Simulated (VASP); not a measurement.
A run of VASP 6.6.1:

The input INCAR:

```
SYSTEM = K
ALGO = Normal ; EDIFF = 1E-6
ENCUT = 500 ; GGA = PE
GGA_COMPAT = .FALSE. ; ISIF = 2
ISMEAR = 0 ; LASPH = .TRUE.
LCHARG = .FALSE. ; LREAL = .FALSE.
LUSENCCL = .FALSE. ; LWAVE = .FALSE.
NBANDS = 36 ; NELM = 120
PREC = Accurate ; SIGMA = 0.15
```

Contents of KPOINTS:

```
k-points
0
G
  13 9 5
  0 0 0
```

File POSCAR:

```
K
1.0
    0.2276712823     -4.6471577322     -0.6543226467
    0.9958545339      1.0039531477     -6.5386572807
   14.9622654566     -0.6509035656      2.0665175434
K
6
Direct
    0.2613664502      0.2507477063      0.7002608267
    0.2511890232      0.2499856200      0.0778052290
    0.2562777367      0.2503666631      0.3890330278
    0.7640781350      0.7511575857      0.8559404132
    0.7539007080      0.7503954994      0.2334848155
    0.7589894215      0.7507765425      0.5447126143
```

Potentials or basis: VASP PAW PBE potentials, release 64 (K_sv).

Launch:

```console
$ cat potpaw_PBE.64/K_sv/POTCAR > POTCAR
$ mpirun -np 1 vasp_std > vasp.out
```

Hardware: 1 × NVIDIA H100 80GB with 1 thread of AMD EPYC 7R13 Processor (Zen 3), on a shared host.

Q: How long does it take, and how much memory?

A: Run time: 15 min on 1 × NVIDIA H100 80GB with 1 thread of AMD EPYC 7R13 Processor (Zen 3), on a shared host, peak memory 3.8 GiB. Counts: scf iterations 12, k points 293.
